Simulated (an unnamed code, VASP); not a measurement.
# One calculation of LiBe4, two programs

File INCAR:

```
SYSTEM = LiBe4
ALGO     = Fast           ! electronic algorithm
EDIFF    = 1E-6           ! SCF threshold, eV
EDIFFG   = -0.08          ! ionic threshold
ENCUT    = 600            ! plane-wave cutoff, eV
GGA      = PE             ! functional
IBRION   = 2              ! ionic algorithm
ISIF     = 3              ! what is computed and relaxed
ISMEAR   = 0              ! smearing method
LASPH    = .TRUE.         ! aspherical terms in the spheres
LCHARG   = .FALSE.        ! write CHGCAR
LREAL    = .FALSE.        ! projectors in reciprocal space
LWAVE    = .FALSE.        ! write WAVECAR
NELM     = 60             ! most SCF steps
NSW      = 36             ! ionic steps
PREC     = Accurate       ! precision mode
SIGMA    = 0.2            ! smearing width, eV
```

Contents of KPOINTS:

```
k-points
0
G
  4 4 4
  0 0 0
```

POSCAR

```
LiBe4
1.0
    4.5686595100      0.0000000000      0.0000000000
   -2.2843297600      3.9565752000      0.0000000000
    0.0000000000      0.0000000000      4.5144005700
Li Be
2 8
Direct
    0.3333333300      0.6666666700      0.3841832600
    0.6666666700      0.3333333300      0.6158167400
    0.2896376500      0.0000000000      0.5000000000
    0.0000000000      0.2896376500      0.5000000000
    0.7103623500      0.7103623500      0.5000000000
    0.7103623500      0.0000000000      0.5000000000
    0.0000000000      0.7103623500      0.5000000000
    0.2896376500      0.2896376500      0.5000000000
    0.0000000000      0.0000000000      0.0000000000
    0.0000000000      0.0000000000      0.5000000000
```

Input for the unnamed code:

```yaml
crystal:
  lattice:
    - [4.56865951, 0.0, 0.0]
    - [-2.28432976, 3.9565752, 0.0]
    - [0.0, 0.0, 4.51440057]
  atoms:
    - { symbol: Li, position: [0.33333333, 0.66666667, 0.38418326] }
    - { symbol: Li, position: [0.66666667, 0.33333333, 0.61581674] }
    - { symbol: Be, position: [0.28963765, 0.0, 0.5] }
    - { symbol: Be, position: [0.0, 0.28963765, 0.5] }
    - { symbol: Be, position: [0.71036235, 0.71036235, 0.5] }
    - { symbol: Be, position: [0.71036235, 0.0, 0.5] }
    - { symbol: Be, position: [0.0, 0.71036235, 0.5] }
    - { symbol: Be, position: [0.28963765, 0.28963765, 0.5] }
    - { symbol: Be, position: [0.0, 0.0, 0.0] }
    - { symbol: Be, position: [0.0, 0.0, 0.5] }
basis:
  ecutwfc: 420
kpoints:
  mp_grid: { grid: [4, 4, 4] }
hamiltonian:
  xc: pbe
scf:
  occupations: { method: gaussian, width: 0.2 }
  lower_state_search: "off"
output:
  forces: true
  stress: true
  eigenvalues: true
relax:
  adjacent_minimum: "off"
  f_tol: 0.08
  max_steps: 16
  cell: { stress_tol: 0.8 }
```

Alike in both runs: task relaxation of cell and atoms; functional PBE; k mesh 4 × 4 × 4; occupations gaussian, width 0.2 eV; no spin polarisation.

```csv
,VASP,unnamed code
version,VASP 6.6.1,unnamed code
potentials or method,"VASP PAW PBE potentials, release 64 (Li_sv, Be), cutoff 600 eV","scalar-relativistic, plane waves, PAW"
valence electrons in the cell,22,22
```

|  | VASP | unnamed code | unnamed code less VASP |
| --- | --- | --- | --- |
| gap on the k mesh at the Fermi level, each at its own relaxed structure (eV) | none | none | - |
| relaxed volume (Å³/atom) | 12.27 | 12.55 | +0.278 |
| relaxed cell length with the largest relative difference (Å) | 6.195 | 6.244 | +0.0499 |

A gap of «none» marks a metal or a gap that the smearing closes.

The k mesh is coarse, so the values compare programs but aren't converged. Noted on VASP's run: the cutoff is short for stress, so the pressure is rough; the volume moved by over 15 %.

Run times:

|  | unnamed code | VASP |
| --- | --- | --- |
| wall time | 37 s | not given |
| run on | 1 thread | 1 core |
| processor | Arm Neoverse V1 | AMD EPYC 9R45 (Zen 5) |
| launch command | `dft run input.yaml --threads 1 --pin off --max-ram 2560MiB --backend cpu --events-out ev --progress --plain --runs-dir out` | `mpirun -np 1 vasp_std > vasp.out` |

Each time is that of a single run on a host shared with other jobs, which can slow it. The unnamed code's time covers its whole relaxation, of 15 steps. The unnamed code was a development build.
